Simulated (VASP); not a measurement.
The system is AlRu.

```
CELL_PARAMETERS angstrom
-6.00688 6.00688 6.00688
6.00688 -6.00688 6.00688
6.00688 6.00688 -6.00688
ATOMIC_POSITIONS crystal
Al 0.00000 0.00000 0.00000
Al 0.00000 0.25000 0.25000
Al 0.25000 0.00000 0.25000
Al 0.25000 0.25000 0.00000
Al 0.00000 0.00000 0.50000
Al 0.00000 0.25000 0.75000
Al 0.25000 0.00000 0.75000
Al 0.25000 0.25000 0.50000
Al 0.00000 0.50000 0.00000
Al 0.00000 0.75000 0.25000
Al 0.25000 0.50000 0.25000
Al 0.25000 0.75000 0.00000
Al 0.00000 0.50000 0.50000
Al 0.00000 0.75000 0.75000
Al 0.25000 0.50000 0.75000
Al 0.25000 0.75000 0.50000
Al 0.50000 0.00000 0.00000
Al 0.50000 0.25000 0.25000
Al 0.75000 0.00000 0.25000
Al 0.75000 0.25000 0.00000
Al 0.50000 0.00000 0.50000
Al 0.50000 0.25000 0.75000
Al 0.75000 0.00000 0.75000
Al 0.75000 0.25000 0.50000
Al 0.50000 0.50000 0.00000
Al 0.50000 0.75000 0.25000
Al 0.75000 0.50000 0.25000
Al 0.75000 0.75000 0.00000
Al 0.50000 0.50000 0.50000
Al 0.50000 0.75000 0.75000
Al 0.75000 0.50000 0.75000
Al 0.75000 0.75000 0.50000
Ru 0.00000 0.00000 0.25000
Ru 0.00000 0.25000 0.00000
Ru 0.25000 0.00000 0.00000
Ru 0.25000 0.25000 0.25000
Ru 0.00000 0.00000 0.75000
Ru 0.00000 0.25000 0.50000
Ru 0.25000 0.00000 0.50000
Ru 0.25000 0.25000 0.75000
Ru 0.00000 0.50000 0.25000
Ru 0.00000 0.75000 0.00000
Ru 0.25000 0.50000 0.00000
Ru 0.25000 0.75000 0.25000
Ru 0.00000 0.50000 0.75000
Ru 0.00000 0.75000 0.50000
Ru 0.25000 0.50000 0.50000
Ru 0.25000 0.75000 0.75000
Ru 0.50000 0.00000 0.25000
Ru 0.50000 0.25000 0.00000
Ru 0.75000 0.00000 0.00000
Ru 0.75000 0.25000 0.25000
Ru 0.50000 0.00000 0.75000
Ru 0.50000 0.25000 0.50000
Ru 0.75000 0.00000 0.50000
Ru 0.75000 0.25000 0.75000
Ru 0.50000 0.50000 0.25000
Ru 0.50000 0.75000 0.00000
Ru 0.75000 0.50000 0.00000
Ru 0.75000 0.75000 0.25000
Ru 0.50000 0.50000 0.75000
Ru 0.50000 0.75000 0.50000
Ru 0.75000 0.50000 0.50000
Ru 0.75000 0.75000 0.75000
```

Base run:

- Program: VASP 6.6.1
- Functional: PBE
- Potentials or basis: VASP PAW PBE potentials, release 64 (Al, Ru_pv)
- Cutoff: 520 eV
- k mesh: 3 × 3 × 3
- Occupations: methfessel-paxton, width 0.1 eV
- Spin: no spin polarisation

Its results: band gap on the k mesh zero (bands 272 and 273 overlap by 0.54 eV); pressure -0.2 GPa.

Question: The run is repeated on the same cell with these changes: k mesh from 3 × 3 × 3 to 2 × 2 × 2. What comes out?

Answer: Band gap on the k mesh zero (bands 272 and 273 overlap by 0.34 eV); pressure 0.3 GPa.

Caveats: some runs use coarse meshes.

Of two timed runs behind this (PBE single point; inputs of 64 atoms), the shorter took 3.5 min of wall time and the longer 3.7 min, on one NVIDIA H100 GPU, with one MPI rank of Intel Xeon 8481C. Launch command: `mpirun -np 1 vasp_std > vasp.out`. The hosts were shared, so the times are rough.
